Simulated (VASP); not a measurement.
A run of VASP 6.6.1 is set up as follows.

The input INCAR:

```
PREC = Accurate
ENCUT = 520
EDIFF = 1E-6
ISMEAR = 0
SIGMA = 0.15
LREAL = False
LASPH = True
NELM = 80
ALGO = Normal
ISIF = 2
LWAVE = False
LCHARG = False
GGA = PS
NBANDS = 20
```

The input KPOINTS:

```
regular mesh
0
Gamma
  18 18 10
```

POSCAR

```
Ta2N
1.0
    3.1407544543      0.0000000000      0.0000000000
   -1.5703772272      2.7199731445      0.0000000000
    0.0000000000      0.0000000000      4.6338691219
Ta N
2 1
Direct
    0.6666666667      0.3333333333      0.7463700642
    0.3333333333      0.6666666667      0.2536299358
    0.0000000000      0.0000000000      0.0000000000
```

Potentials or basis: VASP PAW PBE potentials, release 64 (Ta_pv, N).

The run is started by

```sh
$ cat potpaw_PBE.64/Ta_pv/POTCAR potpaw_PBE.64/N/POTCAR > POTCAR
$ mpirun -np 1 vasp_std > vasp.out
```

Task: What does it give for the largest force?

Result: 0.381 eV/Å.

Task: What does it give for the pressure?

Result: 1.1 GPa.

Task: Predict the band gap on the k mesh.

Result: Zero (an odd number of electrons rules out a gap without spin polarisation).

Stress tensor (GPa, compression positive):
```
-3.69  0.00  0.00
 0.00 -3.69  0.00
 0.00  0.00 10.79
```

Caveat: the stress differs along the axes, from -4 to 11 GPa; the PAW data sets were made with another functional, which shifts forces and pressure a little; spin-orbit coupling is left out, which moves the levels of the heavy elements.

Cost: the PBEsol single point behind this (3 atoms in its input) took 74 s on one MPI rank of Intel Xeon 6975P-C (Granite Rapids). The host was shared with other jobs, which can slow a run.
